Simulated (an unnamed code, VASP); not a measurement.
Nb in VASP and in the unnamed code

```
Nb
1.0
     2.71964    0.00000    0.00000
     0.00000    2.71964    0.00000
     0.00000    0.00000    2.71964
Nb
1
Direct
  0.50000 0.50000 0.50000
```

Alike in both runs: task single point; functional HF; k mesh 5 × 5 × 5; occupations fermi-dirac, width 0.05 eV; no spin polarisation.

```csv
,VASP,unnamed code
version,VASP 6.6.1,unnamed code
potentials or method,"VASP PAW PBE potentials, release 64 (Nb_sv)",unnamed-code PAW
plane-wave cutoff (eV),520,420
valence electrons in the cell,13,13
```

|  | VASP | unnamed code | unnamed code less VASP |
| --- | --- | --- | --- |
| gap on the k mesh at the Fermi level (eV) | none | none | - |
| pressure (GPa) | 15.8 | 17.3 | +1.49 |

VASP's potentials were made for PBE, not for HF. A gap of «none» marks a metal or a gap that the smearing closes. The functional is the same, so the differences come from potentials, cutoffs and numerics.

The k mesh is coarse, so the values compare programs but aren't converged.

How long it took:

- unnamed code: 12 s of wall time on 1 NVIDIA H100 GPU, with 2 threads of an AMD EPYC 7R13 (Zen 3).

Each time is that of a single run on a host shared with other jobs, which can slow it. A time includes anything else that the run computed. The unnamed code was a development build. These times show the scale of the cost.
